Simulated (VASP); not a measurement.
Runs of VASP 6.6.1 on Al2O3. Symmetry: Cmc2_1, No. 36, orthorhombic system. Conventional cell: a = 9.671 Å, b = 5.504 Å, c = 4.925 Å, α = 90.00°, β = 90.00°, γ = 90.00°. Within 2.2 Å of Al (site symmetry 1) lie 4 O at 1.68 to 1.80 Å. O (site symmetry m) has 2 Al at 1.68 Å within 2.2 Å. Within 2.4 Å of O (site symmetry 1) lie 3 Al at 1.78 to 1.80 Å. 

```tsv
smearing	gap on the mesh (eV)	pressure (GPa)	largest force (eV/Å)
methfessel-paxton 0.56 eV	4.26	1.8	0.11
methfessel-paxton 0.43 eV	4.26	1.8	0.11
methfessel-paxton 0.572 eV	4.27	1.8	0.11
fermi-dirac 0.22 eV	4.24	(a)	0.11
```

Alike in all rows: task single point; level PBEsol; potentials or basis VASP PAW PBE potentials, release 64 (Al, O); no spin polarisation; cell as given; k mesh 6 × 6 × 6; cutoff (eV) 600.

Task: Fill in the values left out.

Result: (a) 1.9.

Caveats: the PAW data sets were made with another functional, which shifts forces and pressure a little.

A k mesh can miss the band edges.

Timing: 4 timed runs behind this (PBEsol single point; inputs of 10 atoms) took 5.5 to 10 min of wall time each, on one MPI rank of virtual AMD Turin. Launch command: `mpirun -np 1 vasp_std > vasp.out`. The hosts were shared, so the times are rough.
